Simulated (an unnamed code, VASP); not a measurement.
InSb: VASP beside the unnamed code

```xyz
12
Lattice="4.6102 0.0000 0.0000 0.0000 11.2927 0.0000 0.0000 0.0000 7.9852" Properties=species:S:1:pos:R:3 pbc="T T T"
In    0.0000    0.0000    0.0000
In    0.0000    3.7642    5.3234
In    0.0000    7.5285    2.6617
In    2.3051    0.0000    3.9926
In    2.3051    3.7642    1.3309
In    2.3051    7.5285    6.6543
Sb    2.3051    8.4695    3.9926
Sb    2.3051    0.9411    1.3309
Sb    2.3051    4.7053    6.6543
Sb    4.6102    8.4695    0.0000
Sb    4.6102    0.9411    5.3234
Sb    0.0000    4.7053    2.6617
```

Alike in both runs: task single point; functional PBEsol; k mesh 8 × 4 × 4; occupations gaussian, width 0.1 eV; no spin polarisation.

|  | VASP | unnamed code |
| --- | --- | --- |
| version | VASP 6.6.1 | unnamed code |
| potentials or method | VASP PAW PBE potentials, release 64 (In_d, Sb), cutoff 520 eV | scalar-relativistic, plane waves, PAW |
| valence electrons in the cell | 108 | 168 |

|  | VASP | unnamed code | unnamed code less VASP |
| --- | --- | --- | --- |
| gap on the k mesh at the Fermi level (eV) | none | none | - |
| pressure (GPa) | 0.0 | 0.0 | -0.02 |

VASP's potentials were made for PBE, not for PBEsol. A gap of «none» marks a metal or a gap that the smearing closes. The functional is the same, so the differences come from potentials, cutoffs and numerics. VASP's potentials hold 108 valence electrons a cell and the unnamed code's 168, so a difference there can come from the potentials and not from the codes.

Neither program's run includes spin-orbit coupling.

Run times:

|  | VASP | unnamed code |
| --- | --- | --- |
| wall time | not given | 20 s |
| run on | 1 core | 4 threads |
| processor | virtual AMD Turin | AMD EPYC 9R45 (Zen 5) |
| launch command | `mpirun -np 1 vasp_std > vasp.out` | `dft run input.yaml --threads 4 --pin off --max-ram 11264MiB --backend cpu --events-out ev --progress --plain --runs-dir out` |

Each time is that of a single run on a shared host, so it is rough. A time includes anything else that the run computed. The unnamed code was a development build. These times show the scale of the cost.
